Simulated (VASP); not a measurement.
# GaAs (F-43m) in VASP: further runs

GaAs is run at these levels: LDA; tasks: single point, relaxation of cell and atoms.

All numbers are computed with VASP 6.6.1; they aren't measurements. Logs are shortened: lines on timing, memory, paths and dates and some standing lists are left out, and cuts for length are marked.

## Step 1: The cell of the first run

The structure is cubic, space group F-43m (No. 216). Conventional cell: a = 5.603 Å, b = 5.603 Å, c = 5.603 Å, α = 90.00°, β = 90.00°, γ = 90.00°. Ga (site symmetry -43m) has 4 As at 2.43 Å within 3.2 Å. As (site symmetry -43m) has 4 Ga at 2.43 Å within 3.2 Å.

## Step 2: Single point, LDA

INCAR

```
ALGO = Normal ; EDIFF = 1E-7
ENCUT = 520 ; ISIF = 2
ISMEAR = 0 ; LASPH = T
LCHARG = F ; LREAL = F
LWAVE = F ; NBANDS = 16
NELM = 100 ; PREC = Accurate
SIGMA = 0.1
```

KPOINTS

```
k-points
0
Gamma
  12 12 12
```

POSCAR

```
GaAs
1.0
    0.0000000000      2.8016907946      2.8016907946
    2.8016907946      0.0000000000      2.8016907946
    2.8016907946      2.8016907946      0.0000000000
Ga As
1 1
Direct
    0.0000000000      0.0000000000      0.0000000000
    0.7500000000      0.7500000000      0.7500000000
```

Potentials or basis: VASP PAW LDA potentials, release 64 (Ga_d, As).

The run is started by

```console
$ cat potpaw_LDA.64/Ga_d/POTCAR potpaw_LDA.64/As/POTCAR > POTCAR
$ mpirun -np 1 vasp_std > vasp.out
```

OUTCAR:

```text
EDIFF = 1E-7
   ENCUT = 520
   ISIF = 2
   ISMEAR = 0
   LASPH = T
   LREAL = F
   NELM = 100
   PREC = Accurate

 ion  position               nearest neighbor table
   1  0.000  0.000  0.000-   2 2.43   2 2.43   2 2.43   2 2.43
   2  0.750  0.750  0.750-   1 2.43   1 2.43   1 2.43   1 2.43

  LATTYP: Found a face centered cubic cell.
 ALAT       =     5.6033815892

  Lattice vectors:

 A1 = (   0.0000000000,   2.8016907946,   2.8016907946)
 A2 = (   2.8016907946,   0.0000000000,   2.8016907946)
 A3 = (   2.8016907946,   2.8016907946,   0.0000000000)

Analysis of symmetry for initial positions (statically):
=====================================================================
 Subroutine PRICEL returns:
 Original cell was already a primitive cell.

 Routine SETGRP: Setting up the symmetry group for a
 face centered cubic supercell.

 Subroutine GETGRP returns: Found 24 space group operations
 (whereof 24 operations were pure point group operations)
 out of a pool of 48 trial point group operations.

The static configuration has the point symmetry T_d .

Analysis of symmetry for dynamics (positions and initial velocities):
=====================================================================
 Subroutine PRICEL returns:
 Original cell was already a primitive cell.

 Routine SETGRP: Setting up the symmetry group for a
 face centered cubic supercell.

 Subroutine GETGRP returns: Found 24 space group operations
 (whereof 24 operations were pure point group operations)
 out of a pool of 48 trial point group operations.

The dynamic configuration has the point symmetry T_d .

 Subroutine INISYM returns: Found 24 space group operations
 (whereof 24 operations are pure point group operations),
 and found     1 'primitive' translations

----------------------------------------------------------------------------------------

                                     Primitive cell

  volume of cell :      43.9836

  direct lattice vectors                    reciprocal lattice vectors
     0.000000000  2.801690795  2.801690795    -0.178463662  0.178463662  0.178463662
     2.801690795  0.000000000  2.801690795     0.178463662 -0.178463662  0.178463662
     2.801690795  2.801690795  0.000000000     0.178463662  0.178463662 -0.178463662

  length of vectors
     3.962189119  3.962189119  3.962189119     0.309108131  0.309108131  0.309108131

  position of ions in fractional coordinates (direct lattice)
     0.000000000  0.000000000  0.000000000
     0.750000000  0.750000000  0.750000000
[... 72 lines left out ...]
   LNONCOLLINEAR =      F non collinear calculations
   LSORBIT =      F    spin-orbit coupling
   LASPH  =      T    aspherical Exc in radial PAW
   ENCUT  =  520.0 eV  38.22 Ry    6.18 a.u.   7.37  7.37  7.37*2*pi/ulx,y,z
   NELM   =    100;   NELMIN=  2; NELMDL= -5     # of ELM steps
   EDIFF  = 0.1E-06   stopping-criterion for ELM
   LREAL  =      F    real-space projection
   EDIFFG = 0.1E-05   stopping-criterion for IOM
   NSW    =      0    number of steps for IOM
   IBRION =     -1    ionic relax: 0-MD 1-quasi-New 2-CG
   NFREE  =      0    steps in history (QN), initial steepest desc. (CG)
   ISIF   =      2    stress and relaxation
   ISYM   =      2    0-nonsym 1-usesym 2-fastsym
   POTIM  = 0.5000    time-step for ionic-motion
   TEBEG  =    0.0;   TEEND  =   0.0 temperature during run
   PSTRESS=    0.0 pullay stress
   NELECT =      18.0000    total number of electrons
   NUPDOWN=      -1.0000    fix difference up-down
   EMIN   =  10.00;   EMAX   =-10.00  energy-range for DOS
   EFERMI =   0.00;   METHOD = LEGACY
   ISMEAR =     0;   SIGMA  =   0.10  broadening in eV -4-tet -1-fermi 0-gaus
   EFERMI_NEDOS =   21; number of points for ismear=-14 and -15
   IALGO  =     38    algorithm
   IMIX   =      4    mixing-type and parameters
     AMIX     =   0.40;   BMIX     =  1.00
     AMIX_MAG =   1.60;   BMIX_MAG =  1.00
  volume/ion in A,a.u.               =      21.99       148.41
  Fermi-wavevector in a.u.,A,eV,Ry     =   1.215445  2.296859 20.099990  1.477308
  Thomas-Fermi vector in A             =   2.350832
   LORBIT       =      0    0 simple, 1 ext, 2 COOP (PROOUT), +10 PAW based schemes
   GGA     = CA    functional components
   LHFCALC =     F    Hartree Fock is set to
   AEXX    =    0.0000 exact exchange contribution
   IVDW    =     0    specifies the selected vdW correction
   LEPSILON=     F    determine dielectric tensor
   LRPA    =     F    only Hartree local field effects (RPA)
 non-spin polarized calculation
 Gauss-broadening in eV      SIGMA  =   0.10
  energy-cutoff  :      520.00
  volume of cell :       43.98
 maximum number of plane-waves:      1243
 NGX is ok and might be reduce to    30
   NGX = 15   NGY = 15   NGZ = 15

 number of electron      18.0000013 magnetization

 Free energy of the ion-electron system (eV)
  ---------------------------------------------------
  ext. energy  EPLUGINS =         0.00000000
  ---------------------------------------------------
  free energy    TOTEN  =        -9.64202536 eV

  energy without entropy =       -9.64202527  energy(sigma->0) =       -9.64202531

 E-fermi :   4.3370     XC(G=0): -10.0313

 val. band max:        4.0595802504   @ k =   0.0000   0.0000   0.0000
 cond. band min:       4.5950722260   @ k =   0.0000   0.0000   0.0000
 fundamental gap:      0.5354919757
 Fermi energy:         4.3369959090

 k-point     1 :       0.0000    0.0000    0.0000
  band No.  band energies     occupation
      1     -10.9181      2.00000
      2     -10.9181      2.00000
      3     -10.9181      2.00000
      4     -10.8333      2.00000
      5     -10.8333      2.00000
      6      -8.9002      2.00000
[... 433 lines left out ...]
      3     -10.8894      2.00000
      4     -10.8343      2.00000
      5     -10.8304      2.00000
      6      -6.8558      2.00000
[... 8 lines left out ...]
     15      14.4883      0.00000
     16      15.1638      0.00000

 [... further k-points ...]
[... 5 lines left out ...]
  --------------------------------------------------------------------------------------
  -------------------------------------------------------------------------------------
  Total        0.0866889      0.0866889      0.0866889      0.0000000      0.0000000     -0.0000000
  in kB        3.1577908      3.1577908      3.1577908      0.0000000      0.0000000     -0.0000000
  external PRESSURE =       3.1577908 kB  Pullay stress =       0.0000000 kB

 VOLUME and BASIS-vectors are now :
 -----------------------------------------------------------------------------
  energy-cutoff  :      520.00
  volume of cell :       43.98
      direct lattice vectors                 reciprocal lattice vectors
     0.000000000  2.801690795  2.801690795    -0.178463662  0.178463662  0.178463662
     2.801690795  0.000000000  2.801690795     0.178463662 -0.178463662  0.178463662
     2.801690795  2.801690795  0.000000000     0.178463662  0.178463662 -0.178463662

 POSITION                                       TOTAL-FORCE (eV/Angst)
 -----------------------------------------------------------------------------------
      0.00000      0.00000      0.00000         0.000000      0.000000      0.000000
      4.20254      4.20254      4.20254        -0.000000     -0.000000     -0.000000
 -----------------------------------------------------------------------------------
    total drift:                                0.000001      0.000001      0.000000

  FREE ENERGIE OF THE ION-ELECTRON SYSTEM (eV)
  ---------------------------------------------------
  free  energy   TOTEN  =        -9.6420253576 eV

  energy  without entropy=       -9.6420252711  energy(sigma->0) =       -9.64202531
```

OSZICAR:

```text
N       E                     dE             d eps       ncg     rms          rms(c)
DAV:   1     0.841240037715E+02    0.84124E+02   -0.89340E+03  2344   0.154E+03
DAV:   2    -0.313681443821E+01   -0.87261E+02   -0.83122E+02  2656   0.315E+02
DAV:   3    -0.977348627008E+01   -0.66367E+01   -0.66153E+01  2824   0.670E+01
DAV:   4    -0.987518924010E+01   -0.10170E+00   -0.10169E+00  2840   0.923E+00
DAV:   5    -0.987671723574E+01   -0.15280E-02   -0.15280E-02  2952   0.100E+00    0.308E+00
DAV:   6    -0.968789994066E+01    0.18882E+00   -0.21758E-01  3592   0.833E+00    0.180E+00
DAV:   7    -0.964523761683E+01    0.42662E-01   -0.65306E-02  3280   0.191E+00    0.523E-01
DAV:   8    -0.964204719933E+01    0.31904E-02   -0.90297E-03  2816   0.104E+00    0.112E-01
DAV:   9    -0.964201537815E+01    0.31821E-04   -0.67982E-04  2848   0.319E-01    0.404E-02
DAV:  10    -0.964202066934E+01   -0.52912E-05   -0.42267E-05  3512   0.713E-02    0.212E-02
DAV:  11    -0.964202549559E+01   -0.48262E-05   -0.70628E-06  2680   0.406E-02    0.280E-03
DAV:  12    -0.964202535572E+01    0.13986E-06   -0.55205E-07  2896   0.110E-02    0.210E-03
DAV:  13    -0.964202535760E+01   -0.18817E-08   -0.78184E-08  2048   0.235E-03
   1 F= -.96420254E+01 E0= -.96420253E+01  d E =-.864765E-07
```

Run time: 41 s. Hardware: 1 thread of Intel Xeon Platinum 8488C (Sapphire Rapids), shared host; peak memory 0.18 GiB.

Results:

* Free energy: -9.6420 eV
* Pressure: 0.3 GPa
* Band gap on the k mesh: 0.54 eV, direct

## Step 3: Relaxation of cell and atoms, LDA

This run uses another cell than the first one, of 23.77 Å³/atom, 1.081 times its volume.

INCAR

```
ALGO = Normal ; EDIFF = 1E-6
EDIFFG = -0.005 ; ENCUT = 600
IBRION = 2 ; ISIF = 3
ISMEAR = 0 ; LASPH = True
LCHARG = False ; LREAL = False
LWAVE = False ; NELM = 80
NSW = 100 ; PREC = Accurate
SIGMA = 0.1
```

KPOINTS is that of step 2.

POSCAR

```
GaAs
1.0
    0.0000000000      2.8750910500      2.8750910500
    2.8750910500      0.0000000000      2.8750910500
    2.8750910500      2.8750910500      0.0000000000
Ga As
1 1
Direct
    0.0000000000      0.0000000000      0.0000000000
    0.7500000000      0.7500000000      0.7500000000
```

Potentials or basis: VASP PAW LDA potentials, release 64 (Ga_d, As).

The run is started by

```console
$ cat potpaw_LDA.64/Ga_d/POTCAR potpaw_LDA.64/As/POTCAR > POTCAR
$ mpirun -np 1 vasp_std > vasp.out
```

Run time: 62 s. Hardware: 1 thread of Intel Xeon Platinum 8488C (Sapphire Rapids), shared host; peak memory 0.2 GiB.

Results (log left out):

- Free energy: -9.6426 eV
- Relaxed volume: 22.08 Å³/atom
- Relaxed cell: a = 3.967 Å, b = 3.967 Å, c = 3.967 Å, α = 60.00°, β = 60.00°, γ = 60.00°
- Space group after relaxing (to 0.05 Å): F-43m (No. 216)
- Energy gained by relaxing: 25.9 meV/atom
- Ionic steps: 3
- Pressure after relaxing: 0.0 GPa
- Band gap on the k mesh: 0.51 eV, direct

Step by step:
```csv
step,energy change (eV),largest force (eV/Å),pressure (GPa),volume (Å³)
1,0.0000,0.0000,-4.59,47.53
2,-0.0444,0.0000,2.10,43.00
3,-0.0519,0.0000,0.03,44.16
```

Final structure:
```yaml
crystal:
  lattice:
    - [0.00000, 2.80534, 2.80534]
    - [2.80534, 0.00000, 2.80534]
    - [2.80534, 2.80534, 0.00000]
  atoms:
    - { symbol: Ga, position: [0.00000, 0.00000, 0.00000] }
    - { symbol: As, position: [0.75000, 0.75000, 0.75000] }
```

Levels at points of the mesh, in eV from the valence-band top:
```
           k point  band 7  band 8  band 9  band 10  band 11  band 12
(0.00, 0.00, 0.00)    0.00    0.00    0.00     0.51     3.68     3.68
(0.50, 0.00, 0.00)   -6.82   -1.18   -1.18     0.93     4.59     4.59
(0.50, 0.50, 0.00)   -6.98   -2.77   -2.77     1.30     1.54    10.23
```

A k mesh can miss the band edges. A hybrid or GW would open this gap; LDA tends to underestimate it.
